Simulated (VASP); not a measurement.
# AlB3P4 (P-43m) in VASP: notebook

The runs below take AlB3P4 through single point, with PBE.

Program: VASP 6.6.1. These are calculated values, not measurements. Logs are shortened: lines on timing, memory, paths and dates and some standing lists are left out, and cuts for length are marked.

## Step 1: The cell of the first run

It takes space group P-43m (No. 215, cubic). The conventional cell has a = 4.910 Å, b = 4.910 Å, c = 4.910 Å, α = 90.00°, β = 90.00°, γ = 90.00°. B (site symmetry -42m) has 4 P at 2.08 Å within 2.8 Å. P (site symmetry 3m) has 3 B at 2.08 Å and 1 Al at 2.28 Å within 2.8 Å. Al (site symmetry -43m) has 4 P at 2.28 Å within 3.0 Å.

## Step 2: Single point, PBE (14.79 Å³/atom)

The input, INCAR:

```
ALGO = Normal
EDIFF = 1E-6
ENCUT = 500
GGA = PE
GGA_COMPAT = False
ISIF = 2
ISMEAR = 0
LASPH = True
LCHARG = False
LREAL = False
LWAVE = False
NBANDS = 26
NELM = 120
PREC = Accurate
SIGMA = 0.01
```

The input, KPOINTS:

```
k-points
0
Gamma
  4 4 4
```

The input, POSCAR:

```
AlB3P4
1.0
    4.9096526704      0.0000000000      0.0000000000
    0.0000000000      4.9096526704      0.0000000000
    0.0000000000      0.0000000000      4.9096526704
B P Al
3 4 1
Direct
    0.5000000000      0.0000000000      0.0000000000
    0.0000000000      0.5000000000      0.0000000000
    0.0000000000      0.0000000000      0.5000000000
    0.7684396137      0.2315603863      0.2315603863
    0.2315603863      0.7684396137      0.2315603863
    0.2315603863      0.2315603863      0.7684396137
    0.7684396137      0.7684396137      0.7684396137
    0.5000000000      0.5000000000      0.5000000000
```

Potentials or basis: VASP PAW PBE potentials, release 64 (B, P, Al).

Command:

```console
$ cat potpaw_PBE.64/B/POTCAR potpaw_PBE.64/P/POTCAR potpaw_PBE.64/Al/POTCAR > POTCAR
$ mpirun -np 1 vasp_std > vasp.out
```

OUTCAR:

```text
EDIFF = 1E-6
   ENCUT = 500
   GGA = PE
   ISIF = 2
   ISMEAR = 0
   LASPH = True
   LREAL = False
   NELM = 120
   PREC = Accurate

 ion  position               nearest neighbor table
   1  0.500  0.000  0.000-   4 2.08   5 2.08   6 2.08   7 2.08
   2  0.000  0.500  0.000-   4 2.08   5 2.08   6 2.08   7 2.08
   3  0.000  0.000  0.500-   4 2.08   5 2.08   6 2.08   7 2.08
   4  0.768  0.232  0.232-   1 2.08   2 2.08   3 2.08   8 2.28
   5  0.232  0.768  0.232-   1 2.08   2 2.08   3 2.08   8 2.28
   6  0.232  0.232  0.768-   1 2.08   2 2.08   3 2.08   8 2.28
   7  0.768  0.768  0.768-   1 2.08   2 2.08   3 2.08   8 2.28
   8  0.500  0.500  0.500-   4 2.28   5 2.28   6 2.28   7 2.28

  LATTYP: Found a simple cubic cell.
 ALAT       =     4.9096526704

  Lattice vectors:

 A1 = (   4.9096526704,   0.0000000000,   0.0000000000)
 A2 = (   0.0000000000,   4.9096526704,   0.0000000000)
 A3 = (   0.0000000000,   0.0000000000,   4.9096526704)

Analysis of symmetry for initial positions (statically):
=====================================================================
 Subroutine PRICEL returns:
 Original cell was already a primitive cell.

 Routine SETGRP: Setting up the symmetry group for a
 simple cubic supercell.

 Subroutine GETGRP returns: Found 24 space group operations
 (whereof 24 operations were pure point group operations)
 out of a pool of 48 trial point group operations.

The static configuration has the point symmetry T_d .

Analysis of symmetry for dynamics (positions and initial velocities):
=====================================================================
 Subroutine PRICEL returns:
 Original cell was already a primitive cell.

 Routine SETGRP: Setting up the symmetry group for a
 simple cubic supercell.

 Subroutine GETGRP returns: Found 24 space group operations
 (whereof 24 operations were pure point group operations)
 out of a pool of 48 trial point group operations.

The dynamic configuration has the point symmetry T_d .

 Subroutine INISYM returns: Found 24 space group operations
 (whereof 24 operations are pure point group operations),
 and found     1 'primitive' translations

----------------------------------------------------------------------------------------

                                     Primitive cell

  volume of cell :     118.3457

  direct lattice vectors                    reciprocal lattice vectors
     4.909652670  0.000000000  0.000000000     0.203680396  0.000000000  0.000000000
     0.000000000  4.909652670  0.000000000     0.000000000  0.203680396  0.000000000
     0.000000000  0.000000000  4.909652670     0.000000000  0.000000000  0.203680396

  length of vectors
     4.909652670  4.909652670  4.909652670     0.203680396  0.203680396  0.203680396

  position of ions in fractional coordinates (direct lattice)
     0.500000000  0.000000000  0.000000000
     0.000000000  0.500000000  0.000000000
     0.000000000  0.000000000  0.500000000
     0.768439614  0.231560386  0.231560386
     0.231560386  0.768439614  0.231560386
     0.231560386  0.231560386  0.768439614
     0.768439614  0.768439614  0.768439614
     0.500000000  0.500000000  0.500000000

  ion indices of the primitive-cell ions
   primitive index   ion index
                 1           1
                 2           2
                 3           3
                 4           4
                 5           5
                 6           6
                 7           7
                 8           8

----------------------------------------------------------------------------------------

 KPOINTS: k-points

Automatic generation of k-mesh.
 Grid dimensions read from file:
 generate k-points for:    4    4    4

 Generating k-lattice:

  Cartesian coordinates                     Fractional coordinates (reciprocal lattice)
     0.050920099  0.000000000  0.000000000     0.250000000  0.000000000  0.000000000
     0.000000000  0.050920099  0.000000000     0.000000000  0.250000000  0.000000000
     0.000000000  0.000000000  0.050920099     0.000000000  0.000000000  0.250000000

  Length of vectors
     0.050920099  0.050920099  0.050920099

  Shift w.r.t. Gamma in fractional coordinates (k-lattice)
     0.000000000  0.000000000  0.000000000

 Subroutine IBZKPT returns following result:
 ===========================================

 Found     10 irreducible k-points:

 Following reciprocal coordinates:
            Coordinates               Weight
  0.000000  0.000000  0.000000      1.000000
  0.250000  0.000000  0.000000      6.000000
  0.500000  0.000000  0.000000      3.000000
  0.250000  0.250000  0.000000     12.000000
  0.500000  0.250000  0.000000     12.000000
  0.500000  0.500000  0.000000      3.000000
  0.250000  0.250000  0.250000      8.000000
  0.500000  0.250000  0.250000     12.000000
  0.500000  0.500000  0.250000      6.000000
  0.500000  0.500000  0.500000      1.000000
   k-points           NKPTS =     10   k-points in BZ     NKDIM =     10   number of bands    NBANDS=     26
   number of dos      NEDOS =    301   number of ions     NIONS =      8
   total plane-waves  NPLWV =  46656
   dimension x,y,z NGX =    36 NGY =   36 NGZ =   36
   dimension x,y,z NGXF=    72 NGYF=   72 NGZF=   72
   ions per type =               3   4   1
   NGX,Y,Z   is equivalent  to a cutoff of  12.19, 12.19, 12.19 a.u.
   NGXF,Y,Z  is equivalent  to a cutoff of  24.38, 24.38, 24.38 a.u.
 SYSTEM =  unknown system
   PREC   = accura    normal or accurate (medium, high low for compatibility)
   ISTART =      0    job   : 0-new  1-cont  2-samecut
   ICHARG =      2    charge: 1-file 2-atom 10-const
   ISPIN  =      1    spin polarized calculation?
   LNONCOLLINEAR =      F non collinear calculations
   LSORBIT =      F    spin-orbit coupling
   LASPH  =      T    aspherical Exc in radial PAW
   ENCUT  =  500.0 eV  36.75 Ry    6.06 a.u.   8.95  8.95  8.95*2*pi/ulx,y,z
   NELM   =    120;   NELMIN=  2; NELMDL= -5     # of ELM steps
   EDIFF  = 0.1E-05   stopping-criterion for ELM
   LREAL  =      F    real-space projection
   EDIFFG = 0.1E-04   stopping-criterion for IOM
   NSW    =      0    number of steps for IOM
   IBRION =     -1    ionic relax: 0-MD 1-quasi-New 2-CG
   NFREE  =      0    steps in history (QN), initial steepest desc. (CG)
   ISIF   =      2    stress and relaxation
[... 17 lines left out ...]
   LORBIT       =      0    0 simple, 1 ext, 2 COOP (PROOUT), +10 PAW based schemes
   GGA     = PE    functional components
   LHFCALC =     F    Hartree Fock is set to
   AEXX    =    0.0000 exact exchange contribution
   IVDW    =     0    specifies the selected vdW correction
   LEPSILON=     F    determine dielectric tensor
   LRPA    =     F    only Hartree local field effects (RPA)
 non-spin polarized calculation
 Gauss-broadening in eV      SIGMA  =   0.01
  energy-cutoff  :      500.00
  volume of cell :      118.35
 maximum number of plane-waves:      3024
 NGX is ok and might be reduce to    36

 number of electron      32.0000001 magnetization

 Free energy of the ion-electron system (eV)
  ---------------------------------------------------
  ext. energy  EPLUGINS =         0.00000000
  ---------------------------------------------------
  free energy    TOTEN  =       -46.94166068 eV

  energy without entropy =      -46.94166068  energy(sigma->0) =      -46.94166068

 E-fermi :   6.1173     XC(G=0): -10.0729

 val. band max:        6.0256311686   @ k =   0.0000   0.0000   0.0000
 cond. band min:       6.9966064757   @ k =   0.0000   0.0000   0.0000
 fundamental gap:      0.9709753071
 Fermi energy:         6.1173318179

 k-point     1 :       0.0000    0.0000    0.0000
  band No.  band energies     occupation
      1      -7.9815      2.00000
      2      -4.1894      2.00000
      3      -4.1894      2.00000
      4      -4.1894      2.00000
      5      -2.1076      2.00000
      6      -2.1076      2.00000
[... 18 lines left out ...]
     25       9.3674      0.00000
     26      11.0158      0.00000

 k-point     2 :       0.2500    0.0000    0.0000
  band No.  band energies     occupation
      1      -7.6858      2.00000
      2      -5.3007      2.00000
      3      -4.1214      2.00000
      4      -4.1214      2.00000
      5      -1.9833      2.00000
      6      -1.2033      2.00000
[... 18 lines left out ...]
     25      10.5421      0.00000
     26      11.9245      0.00000

 k-point     3 :       0.5000    0.0000    0.0000
  band No.  band energies     occupation
      1      -7.0541      2.00000
      2      -6.4159      2.00000
      3      -4.0490      2.00000
      4      -4.0490      2.00000
      5      -1.8376      2.00000
      6      -0.5905      2.00000
[... 18 lines left out ...]
     25      11.5168      0.00000
     26      11.8833      0.00000

 k-point     4 :       0.2500    0.2500    0.0000
  band No.  band energies     occupation
      1      -7.3965      2.00000
      2      -5.1860      2.00000
      3      -5.0347      2.00000
      4      -4.2029      2.00000
      5      -1.5024      2.00000
      6      -0.7211      2.00000
[... 18 lines left out ...]
     25      11.0671      0.00000
     26      12.2973      0.00000

 k-point     5 :       0.5000    0.2500    0.0000
  band No.  band energies     occupation
      1      -6.7781      2.00000
      2      -6.1754      2.00000
      3      -4.7866      2.00000
      4      -4.4256      2.00000
      5      -1.2601      2.00000
      6      -0.6059      2.00000
[... 18 lines left out ...]
     25      11.7260      0.00000
     26      11.7654      0.00000

 k-point     6 :       0.5000    0.5000    0.0000
  band No.  band energies     occupation
      1      -6.1546      2.00000
      2      -5.7452      2.00000
      3      -5.7452      2.00000
      4      -5.0042      2.00000
      5      -0.2696      2.00000
      6      -0.2696      2.00000
[... 18 lines left out ...]
     25      11.6615      0.00000
     26      11.7604      0.00000

 k-point     7 :       0.2500    0.2500    0.2500
  band No.  band energies     occupation
      1      -7.1158      2.00000
      2      -5.0733      2.00000
      3      -5.0733      2.00000
      4      -4.8108      2.00000
      5      -1.1377      2.00000
      6      -1.1377      2.00000
[... 18 lines left out ...]
     25      11.6239      0.00000
     26      12.2394      0.00000

 k-point     8 :       0.5000    0.2500    0.2500
  band No.  band energies     occupation
      1      -6.5175      2.00000
      2      -5.9660      2.00000
      3      -4.9446      2.00000
      4      -4.7361      2.00000
      5      -1.5434      2.00000
      6      -1.2244      2.00000
[... 18 lines left out ...]
     25      11.4213      0.00000
     26      11.7258      0.00000

 k-point     9 :       0.5000    0.5000    0.2500
  band No.  band energies     occupation
      1      -5.9329      2.00000
      2      -5.6224      2.00000
      3      -5.6224      2.00000
      4      -5.0360      2.00000
      5      -1.4651      2.00000
      6      -1.2234      2.00000
[... 18 lines left out ...]
     25      10.9946      0.00000
     26      11.1529      0.00000

 k-point    10 :       0.5000    0.5000    0.5000
  band No.  band energies     occupation
      1      -5.4803      2.00000
      2      -5.4803      2.00000
      3      -5.4803      2.00000
      4      -5.3142      2.00000
      5      -1.8486      2.00000
      6      -1.8486      2.00000
[... 18 lines left out ...]
     25      10.4618      0.00000
     26      10.5581      0.00000

------------------------ aborting loop because EDIFF is reached ----------------------------------------

  FORCE on cell =-STRESS in cart. coord.  units (eV):
  Direction    XX          YY          ZZ          XY          YZ          ZX
  --------------------------------------------------------------------------------------
  -------------------------------------------------------------------------------------
  Total       -5.1113411     -5.1113411     -5.1113411      0.0000000      0.0000000      0.0000000
  in kB      -69.1979355    -69.1979355    -69.1979355      0.0000000      0.0000000      0.0000000
  external PRESSURE =     -69.1979355 kB  Pullay stress =       0.0000000 kB

 VOLUME and BASIS-vectors are now :
 -----------------------------------------------------------------------------
  energy-cutoff  :      500.00
  volume of cell :      118.35
      direct lattice vectors                 reciprocal lattice vectors
     4.909652670  0.000000000  0.000000000     0.203680396  0.000000000  0.000000000
     0.000000000  4.909652670  0.000000000     0.000000000  0.203680396  0.000000000
     0.000000000  0.000000000  4.909652670     0.000000000  0.000000000  0.203680396

 POSITION                                       TOTAL-FORCE (eV/Angst)
 -----------------------------------------------------------------------------------
      2.45483      0.00000      0.00000        -0.000000     -0.000000     -0.000000
      0.00000      2.45483      0.00000        -0.000000     -0.000000     -0.000000
      0.00000      0.00000      2.45483        -0.000000     -0.000000     -0.000000
      3.77277      1.13688      1.13688        -0.093283      0.093283      0.093283
      1.13688      3.77277      1.13688         0.093283     -0.093283      0.093283
      1.13688      1.13688      3.77277         0.093283      0.093283     -0.093283
      3.77277      3.77277      3.77277        -0.093283     -0.093283     -0.093283
      2.45483      2.45483      2.45483        -0.000000     -0.000000     -0.000000
 -----------------------------------------------------------------------------------
    total drift:                               -0.000000     -0.000000      0.000000

  FREE ENERGIE OF THE ION-ELECTRON SYSTEM (eV)
  ---------------------------------------------------
  free  energy   TOTEN  =       -46.9416606769 eV

  energy  without entropy=      -46.9416606769  energy(sigma->0) =      -46.94166068
```

Wall time 29 s (1 thread of Intel Xeon (Emerald Rapids), shared host); peak memory 0.2 GiB.

Results:

```
Free energy            : -46.9417 eV
Pressure               : -6.9 GPa
Largest force          : 0.162 eV/Å
Band gap on the k mesh : 0.97 eV
```

Forces in eV/Å, atoms in the order of the input:
```
B    0.000  0.000  0.000
B    0.000  0.000  0.000
B    0.000  0.000  0.000
P   -0.093  0.093  0.093
P    0.093 -0.093  0.093
P    0.093  0.093 -0.093
P   -0.093 -0.093 -0.093
Al   0.000  0.000  0.000
```

Caveat: the cell stands under tension. A k mesh can miss the band edges.

## Step 3: Single point, PBE

This run uses another cell than the first one, of 13.85 Å³/atom.

The input, INCAR:

```
SYSTEM = AlB3P4
  ALGO = Normal
  EDIFF = 1E-6
  ENCUT = 500
  GGA = PE
  GGA_COMPAT = .FALSE.
  ISIF = 2
  ISMEAR = 0
  LASPH = .TRUE.
  LCHARG = .FALSE.
  LREAL = .FALSE.
  LWAVE = .FALSE.
  NBANDS = 26
  NELM = 120
  PREC = Accurate
  SIGMA = 0.01
```

The input, KPOINTS:

```
k-points
0
G
  6 6 6
  0 0 0
```

The input, POSCAR:

```
AlB3P4
1.0
    4.8030861219      0.0000000000      0.0000000000
    0.0000000000      4.8030861219      0.0000000000
    0.0000000000      0.0000000000      4.8030861219
B P Al
3 4 1
Direct
    0.5000000000      0.0000000000      0.0000000000
    0.0000000000      0.5000000000      0.0000000000
    0.0000000000      0.0000000000      0.5000000000
    0.7678600614      0.2321399386      0.2321399386
    0.2321399386      0.7678600614      0.2321399386
    0.2321399386      0.2321399386      0.7678600614
    0.7678600614      0.7678600614      0.7678600614
    0.5000000000      0.5000000000      0.5000000000
```

Potentials or basis: VASP PAW PBE potentials, release 64 (B, P, Al).

Command:

```console
$ cat potpaw_PBE.64/B/POTCAR potpaw_PBE.64/P/POTCAR potpaw_PBE.64/Al/POTCAR > POTCAR
$ mpirun -np 1 vasp_std > vasp.out
```

It took 28 s on 1 thread of Intel Xeon 8481C, shared host; peak memory 0.22 GiB.

The run converged. Its results:

* Free energy: -47.1027 eV
* Pressure: 0.9 GPa
* Largest force: 0.165 eV/Å
* Band gap on the k mesh: 0.98 eV (least direct gap 1.00 eV)

Forces in eV/Å, atoms in the order of the input:
```
B    0.000  0.000  0.000
B    0.000  0.000  0.000
B    0.000  0.000  0.000
P    0.095 -0.095 -0.095
P   -0.095  0.095 -0.095
P   -0.095 -0.095  0.095
P    0.095  0.095  0.095
Al   0.000  0.000  0.000
```

Levels at points of the mesh, in eV from the valence-band top:
```
           k point  band 12  band 13  band 14  band 15  band 16  band 17  band 18  band 19  band 20  band 21
(0.00, 0.00, 0.00)    -3.78    -3.78     0.00     0.00     0.00     1.00     1.13     1.13     1.13     1.34
(0.50, 0.00, 0.00)    -3.33    -3.13    -3.13    -1.72    -1.72     1.45     1.72     3.47     4.47     4.96
(0.50, 0.50, 0.00)    -4.16    -2.82    -2.06    -1.24    -1.24     2.98     2.98     3.30     3.74     5.29
(0.50, 0.50, 0.50)    -1.95    -1.95    -0.89    -0.89    -0.89     2.27     2.27     2.27     3.98     3.98
```

A k mesh can miss the band edges.

## Step 4: Single point, PBE

This run uses another cell than the first one, of 13.96 Å³/atom.

The input, INCAR:

```
  ALGO = Normal
  EDIFF = 1E-6
  ENCUT = 500
  GGA = PE
  GGA_COMPAT = F
  ISIF = 2
  ISMEAR = 0
  LASPH = T
  LCHARG = F
  LREAL = F
  LWAVE = F
  NBANDS = 26
  NELM = 120
  PREC = Accurate
  SIGMA = 0.01
```

The input, KPOINTS:

```
k-points
0
Gamma
  4 4 4
```

The input, POSCAR:

```
AlB3P4
1.0
    4.8152127576      0.0000000000      0.0000000000
    0.0000000000      4.8152127576      0.0000000000
    0.0000000000      0.0000000000      4.8152127576
B P Al
3 4 1
Direct
    0.5000000000      0.0000000000      0.0000000000
    0.0000000000      0.5000000000      0.0000000000
    0.0000000000      0.0000000000      0.5000000000
    0.7684396137      0.2315603863      0.2315603863
    0.2315603863      0.7684396137      0.2315603863
    0.2315603863      0.2315603863      0.7684396137
    0.7684396137      0.7684396137      0.7684396137
    0.5000000000      0.5000000000      0.5000000000
```

Command:

```console
$ cat potpaw_PBE.64/B/POTCAR potpaw_PBE.64/P/POTCAR potpaw_PBE.64/Al/POTCAR > POTCAR
$ mpirun -np 1 vasp_std > vasp.out
```

Wall time 19 s (1 thread of Intel Xeon 8481C, shared host); peak memory 0.21 GiB.

It converged, with:

| Quantity | Value |
| --- | --- |
| Free energy | -47.0941 eV |
| Pressure | -0.1 GPa |
| Largest force | 0.008 eV/Å |
| Band gap on the k mesh | 0.95 eV |

Forces on the atoms (eV/Å):
```
B    0.000  0.000  0.000
B    0.000  0.000  0.000
B    0.000  0.000  0.000
P   -0.005  0.005  0.005
P    0.005 -0.005  0.005
P    0.005  0.005 -0.005
P   -0.005 -0.005 -0.005
Al   0.000  0.000  0.000
```

Levels at points of the mesh, in eV from the valence-band top:
```
           k point  band 14  band 15  band 16  band 17  band 18  band 19
(0.00, 0.00, 0.00)     0.00     0.00     0.00     0.95     1.12     1.12
(0.50, 0.00, 0.00)    -3.13    -1.70    -1.70     1.43     1.73     3.42
(0.50, 0.50, 0.00)    -2.05    -1.23    -1.23     2.94     2.94     3.29
(0.50, 0.50, 0.50)    -0.89    -0.89    -0.89     2.22     2.22     2.22
```

A k mesh can miss the band edges.

## Step 5: Overview

```csv
cell,k mesh,gap on the mesh (eV),pressure (GPa),largest force (eV/Å)
"a = 4.910 Å, 8 atoms, atomic positions A",4 × 4 × 4,0.97,-6.9,0.16
"a = 4.803 Å, 8 atoms, atomic positions B",6 × 6 × 6,0.98,0.9,0.17
"a = 4.815 Å, 8 atoms, atomic positions A",4 × 4 × 4,0.95,-0.1,0.01
```

Alike in all rows: task single point; level PBE; potentials or basis VASP PAW PBE potentials, release 64 (B, P, Al); no spin polarisation; cutoff (eV) 500; smearing gaussian 0.01 eV.

Caveats: the cell stands under tension (at least some runs).

Total energies depend on the potentials used, so only differences within one code and one set of settings carry meaning.
